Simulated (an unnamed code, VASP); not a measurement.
# Al3Pt2 in VASP and in the unnamed code

```
Al Pt
1.0
     4.21250    0.00000    0.00000
    -2.10625    3.64813    0.00000
     0.00000    0.00000    5.18623
Al Pt
3 2
Cartesian
  0.0000 0.0000 0.0000
  0.0000 2.4321 3.3566
  2.1063 1.2160 1.8296
  0.0000 2.4321 0.8617
  2.1063 1.2160 4.3245
```

Alike in both runs: functional r2SCAN; k mesh 12 × 12 × 8; occupations gaussian, width 0.1 eV; no spin polarisation.

The unnamed code relaxed the structure, and its values are those at the end. VASP's run is a single point on that final structure, the one shown.

|  | VASP | unnamed code |
| --- | --- | --- |
| version | VASP 6.6.1 | unnamed code |
| potentials or method | VASP PAW PBE potentials, release 64 (Al, Pt) | scalar-relativistic, plane waves, PAW |
| plane-wave cutoff (eV) | 550 | 500 |
| valence electrons in the cell | 29 | 45 |

VASP gave:

```
gap on the k mesh at the Fermi level (eV) : none
pressure (GPa)                            : -0.2
rms of the force components (eV/Å)        : 0.006
```

**Question.** What did the unnamed code give for the same quantities?

**Answer.** gap on the k mesh at the Fermi level (eV): none; pressure (GPa): 0.0; rms of the force components (eV/Å): 0.001.

VASP's potentials were made for PBE, not for r2SCAN. A gap of «none» marks a metal or a gap that the smearing closes. VASP's potentials hold 29 valence electrons a cell and the unnamed code's 45, so a difference there can come from the potentials and not from the codes.

Neither program's run includes spin-orbit coupling.

Run times:

|  | VASP | unnamed code |
| --- | --- | --- |
| wall time | not given | 237 s |
| run on | 1 core | 2 threads |
| processor | virtual AMD Turin | Intel Xeon at 2.5 GHz (Skylake/Cascade Lake) |
| launch command | `mpirun -np 1 vasp_std > vasp.out` | `dft run input.yaml --threads 2 --pin off --max-ram 5120MiB --backend cpu --events-out ev --progress --plain --runs-dir out` |

Each run was timed once on a host shared with other jobs, which can slow it. The unnamed code's time covers its whole relaxation, of 4 steps. The unnamed code was a development build. These times show the scale of the cost.
